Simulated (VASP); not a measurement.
# Er (Fm-3m) in VASP: single point with PBE

Aim: the single point of Er with PBE.

Everything below comes from runs of VASP 6.6.1. Logs are shortened: lines on timing, memory, paths and dates and some standing lists are left out, and cuts for length are marked.

**1. The cell of the first run**

It takes space group Fm-3m (No. 225, cubic). Conventional cell: a = 5.106 Å, b = 5.106 Å, c = 5.106 Å, α = 90.00°, β = 90.00°, γ = 90.00°. Er (site symmetry m-3m) has 12 Er at 3.61 Å within 4.7 Å.

**2. Single point, PBE, collinear spin, ferromagnetic start (volume scaled by 0.96)**

The input, INCAR:

```
SYSTEM = Er
ALGO = Normal ; EDIFF = 1E-6
ENCUT = 520 ; GGA = PE
ISIF = 2 ; ISMEAR = -1
ISPIN = 2 ; LASPH = .True.
LCHARG = .False. ; LMAXMIX = 6
LORBIT = 11 ; LREAL = .False.
LWAVE = .False. ; MAGMOM = 3
NBANDS = 21 ; NELM = 150
PREC = Accurate ; SIGMA = 0.03
```

The input, KPOINTS:

```
k-points
0
Gamma
  14 14 14
  0 0 0
```

The input, POSCAR:

```
Er
1.0
    0.0000000000      2.5530585004      2.5530585004
    2.5530585004      0.0000000000      2.5530585004
    2.5530585004      2.5530585004      0.0000000000
Er
1
Direct
    0.0000000000      0.0000000000      0.0000000000
```

Potentials or basis: VASP PAW PBE potentials, release 64 (Er).

On the command line:

```sh
$ cat potpaw_PBE.64/Er/POTCAR > POTCAR
$ mpirun -np 1 vasp_std > vasp.out
```

OUTCAR:

```text
SYSTEM = Er
   EDIFF = 1E-6
   ENCUT = 520
   GGA = PE
   ISIF = 2
   ISMEAR = -1
   ISPIN = 2
   LASPH = .True.
   LORBIT = 11
   LREAL = .False.
   NELM = 150
   PREC = Accurate

 ion  position               nearest neighbor table
   1  0.000  0.000  0.000-

  LATTYP: Found a face centered cubic cell.
 ALAT       =     5.1061170008

  Lattice vectors:

 A1 = (   0.0000000000,   2.5530585004,   2.5530585004)
 A2 = (   2.5530585004,   0.0000000000,   2.5530585004)
 A3 = (   2.5530585004,   2.5530585004,   0.0000000000)

Analysis of symmetry for initial positions (statically):
=====================================================================
 Subroutine PRICEL returns:
 Original cell was already a primitive cell.

 Routine SETGRP: Setting up the symmetry group for a
 face centered cubic supercell.

 Subroutine GETGRP returns: Found 48 space group operations
 (whereof 48 operations were pure point group operations)
 out of a pool of 48 trial point group operations.

The static configuration has the point symmetry O_h .

Analysis of symmetry for dynamics (positions and initial velocities):
=====================================================================
 Subroutine PRICEL returns:
 Original cell was already a primitive cell.

 Routine SETGRP: Setting up the symmetry group for a
 face centered cubic supercell.

 Subroutine GETGRP returns: Found 48 space group operations
 (whereof 48 operations were pure point group operations)
 out of a pool of 48 trial point group operations.

The dynamic configuration has the point symmetry O_h .

Analysis of structural, dynamic, and magnetic symmetry:
=====================================================================
 Subroutine PRICEL returns:
 Original cell was already a primitive cell.

 Routine SETGRP: Setting up the symmetry group for a
 face centered cubic supercell.

 Subroutine GETGRP returns: Found 48 space group operations
 (whereof 48 operations were pure point group operations)
 out of a pool of 48 trial point group operations.

The overall configuration has the point symmetry O_h .

 Subroutine INISYM returns: Found 48 space group operations
 (whereof 48 operations are pure point group operations),
 and found     1 'primitive' translations

----------------------------------------------------------------------------------------

                                     Primitive cell

  volume of cell :      33.2822

  direct lattice vectors                    reciprocal lattice vectors
     0.000000000  2.553058500  2.553058500    -0.195843534  0.195843534  0.195843534
     2.553058500  0.000000000  2.553058500     0.195843534 -0.195843534  0.195843534
     2.553058500  2.553058500  0.000000000     0.195843534  0.195843534 -0.195843534

  length of vectors
     3.610569957  3.610569957  3.610569957     0.339210952  0.339210952  0.339210952

  position of ions in fractional coordinates (direct lattice)
     0.000000000  0.000000000  0.000000000

  ion indices of the primitive-cell ions
   primitive index   ion index
                 1           1

----------------------------------------------------------------------------------------

 KPOINTS: k-points

Automatic generation of k-mesh.
 Grid dimensions read from file:
 generate k-points for:   14   14   14

 Generating k-lattice:

  Cartesian coordinates                     Fractional coordinates (reciprocal lattice)
    -0.013988824  0.013988824  0.013988824     0.071428571  0.000000000  0.000000000
     0.013988824 -0.013988824  0.013988824     0.000000000  0.071428571  0.000000000
     0.013988824  0.013988824 -0.013988824     0.000000000  0.000000000  0.071428571

  Length of vectors
     0.024229354  0.024229354  0.024229354

  Shift w.r.t. Gamma in fractional coordinates (k-lattice)
     0.000000000  0.000000000  0.000000000

 Subroutine IBZKPT returns following result:
 ===========================================

 Found    104 irreducible k-points:

 Following reciprocal coordinates:
            Coordinates               Weight
  0.000000  0.000000  0.000000      1.000000
  0.071429  0.000000  0.000000      8.000000
  0.142857  0.000000  0.000000      8.000000
  0.214286  0.000000  0.000000      8.000000
  0.285714  0.000000  0.000000      8.000000
  0.357143  0.000000  0.000000      8.000000
[... 16 lines left out ...]
  0.214286  0.142857  0.000000     24.000000
  0.285714  0.142857  0.000000     24.000000
 [... further k-points ...]
   k-points           NKPTS =    104   k-points in BZ     NKDIM =    104   number of bands    NBANDS=     21
   number of dos      NEDOS =    301   number of ions     NIONS =      1
   total plane-waves  NPLWV =  21952
   dimension x,y,z NGX =    28 NGY =   28 NGZ =   28
   dimension x,y,z NGXF=    56 NGYF=   56 NGZF=   56
   ions per type =               1
   NGX,Y,Z   is equivalent  to a cutoff of  12.89, 12.89, 12.89 a.u.
   NGXF,Y,Z  is equivalent  to a cutoff of  25.78, 25.78, 25.78 a.u.
 SYSTEM =  Er
   PREC   = accura    normal or accurate (medium, high low for compatibility)
   ISTART =      0    job   : 0-new  1-cont  2-samecut
   ICHARG =      2    charge: 1-file 2-atom 10-const
   ISPIN  =      2    spin polarized calculation?
   LNONCOLLINEAR =      F non collinear calculations
   LSORBIT =      F    spin-orbit coupling
   LASPH  =      T    aspherical Exc in radial PAW
   ENCUT  =  520.0 eV  38.22 Ry    6.18 a.u.   6.71  6.71  6.71*2*pi/ulx,y,z
   NELM   =    150;   NELMIN=  2; NELMDL= -5     # of ELM steps
   EDIFF  = 0.1E-05   stopping-criterion for ELM
   LREAL  =      F    real-space projection
   EDIFFG = 0.1E-04   stopping-criterion for IOM
   NSW    =      0    number of steps for IOM
   IBRION =     -1    ionic relax: 0-MD 1-quasi-New 2-CG
   NFREE  =      0    steps in history (QN), initial steepest desc. (CG)
   ISIF   =      2    stress and relaxation
   ISYM   =      2    0-nonsym 1-usesym 2-fastsym
   POTIM  = 0.5000    time-step for ionic-motion
   TEBEG  =    0.0;   TEEND  =   0.0 temperature during run
   PSTRESS=    0.0 pullay stress
   NELECT =      22.0000    total number of electrons
   NUPDOWN=      -1.0000    fix difference up-down
   EMIN   =  10.00;   EMAX   =-10.00  energy-range for DOS
   EFERMI =   0.00;   METHOD = LEGACY
   ISMEAR =    -1;   SIGMA  =   0.03  broadening in eV -4-tet -1-fermi 0-gaus
   EFERMI_NEDOS =   21; number of points for ismear=-14 and -15
   IALGO  =     38    algorithm
   IMIX   =      4    mixing-type and parameters
     AMIX     =   0.40;   BMIX     =  1.00
     AMIX_MAG =   1.60;   BMIX_MAG =  1.00
  volume/ion in A,a.u.               =      33.28       224.60
  Fermi-wavevector in a.u.,A,eV,Ry     =   1.426084  2.694907 27.670361  2.033714
  Thomas-Fermi vector in A             =   2.546399
   LORBIT       =     11    0 simple, 1 ext, 2 COOP (PROOUT), +10 PAW based schemes
   GGA     = PE    functional components
   LHFCALC =     F    Hartree Fock is set to
   AEXX    =    0.0000 exact exchange contribution
   IVDW    =     0    specifies the selected vdW correction
   LEPSILON=     F    determine dielectric tensor
   LRPA    =     F    only Hartree local field effects (RPA)
 spin polarized calculation
  energy-cutoff  :      520.00
  volume of cell :       33.28
 maximum number of plane-waves:       934
   NGX = 13   NGY = 13   NGZ = 13

 number of electron      22.0000010 magnetization       2.2617981

 Free energy of the ion-electron system (eV)
  ---------------------------------------------------
  ext. energy  EPLUGINS =         0.00000000
  ---------------------------------------------------
  free energy    TOTEN  =        -5.00975505 eV

  energy without entropy =       -4.97453071  energy(sigma->0) =       -4.99214288

 E-fermi :   2.2194     XC(G=0):  -9.8135

 val. band max:        2.2179256499   @ k =  -0.3571   0.5000   0.1429
 cond. band min:       2.2208798574   @ k =   0.2857   0.0000   0.0000
 fundamental gap:      0.0029542076
 Fermi energy:         2.2193889142

 spin component 1

 k-point     1 :       0.0000    0.0000    0.0000
  band No.  band energies     occupation
      1     -47.2389      1.00000
      2     -21.0951      1.00000
      3     -21.0951      1.00000
      4     -21.0951      1.00000
      5      -2.8815      1.00000
      6      -0.6768      1.00000
[... 13 lines left out ...]
     20      15.0864      0.00000
     21      15.0864      0.00000

 k-point     2 :       0.0714    0.0000    0.0000
  band No.  band energies     occupation
      1     -47.2373      1.00000
      2     -21.1211      1.00000
      3     -21.0985      1.00000
      4     -21.0985      1.00000
      5      -2.7505      1.00000
      6      -0.6738      1.00000
[... 13 lines left out ...]
     20      15.3594      0.00000
     21      15.3594      0.00000
[... 487 lines left out ...]
      5      -1.7693      1.00000
      6      -0.6492      1.00000
[... 13 lines left out ...]
     20      15.6586      0.00000
     21      16.0345      0.00000

 k-point    24 :       0.2857    0.1429    0.0000
  band No.  band energies     occupation
      1     -47.2199      1.00000
      2     -21.3474      1.00000
      3     -21.1631      1.00000
      4     -21.1580      1.00000
      5      -1.1602      1.00000
      6      -0.6323      1.00000
[... 13 lines left out ...]
     20      15.8502      0.00000
     21      16.1979      0.00000

 [... further k-points ...]

 spin component 2

 k-point     1 :       0.0000    0.0000    0.0000
  band No.  band energies     occupation
      1     -46.1969      1.00000
      2     -20.3660      1.00000
      3     -20.3660      1.00000
      4     -20.3660      1.00000
      5      -2.9600      1.00000
      6       1.6095      1.00000
[... 13 lines left out ...]
     20      15.0260      0.00000
     21      15.0260      0.00000

 k-point     2 :       0.0714    0.0000    0.0000
  band No.  band energies     occupation
      1     -46.1951      1.00000
      2     -20.3947      1.00000
      3     -20.3696      1.00000
      4     -20.3696      1.00000
      5      -2.8268      1.00000
      6       1.6002      1.00000
[... 13 lines left out ...]
     20      15.3055      0.00000
     21      15.3055      0.00000
[... 487 lines left out ...]
      5      -1.8319      1.00000
      6       1.5519      1.00000
[... 13 lines left out ...]
     20      15.6755      0.00000
     21      16.0443      0.00000

 k-point    24 :       0.2857    0.1429    0.0000
  band No.  band energies     occupation
      1     -46.1758      1.00000
      2     -20.6438      1.00000
      3     -20.4402      1.00000
      4     -20.4347      1.00000
      5      -1.2153      1.00000
      6       1.5240      1.00000
[... 13 lines left out ...]
     20      15.9291      0.00000
     21      16.2130      0.00000

 [... further k-points ...]
[... 5 lines left out ...]
  --------------------------------------------------------------------------------------
  -------------------------------------------------------------------------------------
  Total        0.0995496      0.0995496      0.0995496      0.0000000      0.0000000     -0.0000000
  in kB        4.7922316      4.7922316      4.7922316      0.0000000      0.0000000     -0.0000000
  external PRESSURE =       4.7922316 kB  Pullay stress =       0.0000000 kB

 VOLUME and BASIS-vectors are now :
 -----------------------------------------------------------------------------
  energy-cutoff  :      520.00
  volume of cell :       33.28
      direct lattice vectors                 reciprocal lattice vectors
     0.000000000  2.553058500  2.553058500    -0.195843534  0.195843534  0.195843534
     2.553058500  0.000000000  2.553058500     0.195843534 -0.195843534  0.195843534
     2.553058500  2.553058500  0.000000000     0.195843534  0.195843534 -0.195843534

 POSITION                                       TOTAL-FORCE (eV/Angst)
 -----------------------------------------------------------------------------------
      0.00000      0.00000      0.00000         0.000000      0.000000      0.000000
 -----------------------------------------------------------------------------------
    total drift:                               -0.000000     -0.000000     -0.000000

  FREE ENERGIE OF THE ION-ELECTRON SYSTEM (eV)
  ---------------------------------------------------
  free  energy   TOTEN  =        -5.0097550503 eV

  energy  without entropy=       -4.9745307068  energy(sigma->0) =       -4.99214288

 total charge

# of ion       s       p       d       f       tot
--------------------------------------------------
    1        2.135   5.752   0.359  11.387  19.634

 magnetization (x)

# of ion       s       p       d       f       tot
--------------------------------------------------
    1        0.003  -0.029  -0.022   2.407   2.360
```

Run time: 3.4 min. Hardware: 1 thread of Intel Xeon Platinum 8375C at 2.90GHz (Ice Lake), shared host; peak memory 0.27 GiB.

What came out:

```
Free energy                                           : -5.0098 eV
Pressure                                              : 0.5 GPa
Net moment                                            : 2.26 μB per cell
Site moments                                          : Er +2.36 μB
Valence electrons inside the program's atomic spheres : Er 19.63
```

Levels at points of the mesh, in eV from the Fermi level:
Spin up:
| k point | band 10 | band 11 | band 12 | band 13 | band 14 | band 15 |
| --- | --- | --- | --- | --- | --- | --- |
| (0.00, 0.00, 0.00) | -1.76 | -1.76 | -1.76 | 2.50 | 2.50 | 2.50 |
| (0.50, 0.00, 0.00) | -1.86 | -1.86 | -1.75 | 0.74 | 2.31 | 2.31 |
| (0.50, 0.50, 0.00) | -1.85 | -1.85 | -1.46 | -0.37 | 2.23 | 6.46 |
Spin down:
| k point | band 7 | band 8 | band 9 | band 10 | band 11 | band 12 | band 13 | band 14 |
| --- | --- | --- | --- | --- | --- | --- | --- | --- |
| (0.00, 0.00, 0.00) | -0.61 | -0.61 | -0.06 | -0.06 | -0.06 | 0.21 | 2.62 | 2.62 |
| (0.50, 0.00, 0.00) | -0.74 | -0.61 | -0.16 | 0.06 | 0.06 | 0.27 | 0.86 | 2.38 |
| (0.50, 0.50, 0.00) | -0.73 | -0.73 | -0.34 | -0.06 | 0.04 | 0.04 | 0.47 | 2.29 |

Caveat: the magnetic or orbital state may not be the lowest; spin-orbit coupling is left out, which moves the levels of the heavy elements. The state reached can hang on the start; a lower one may exist.
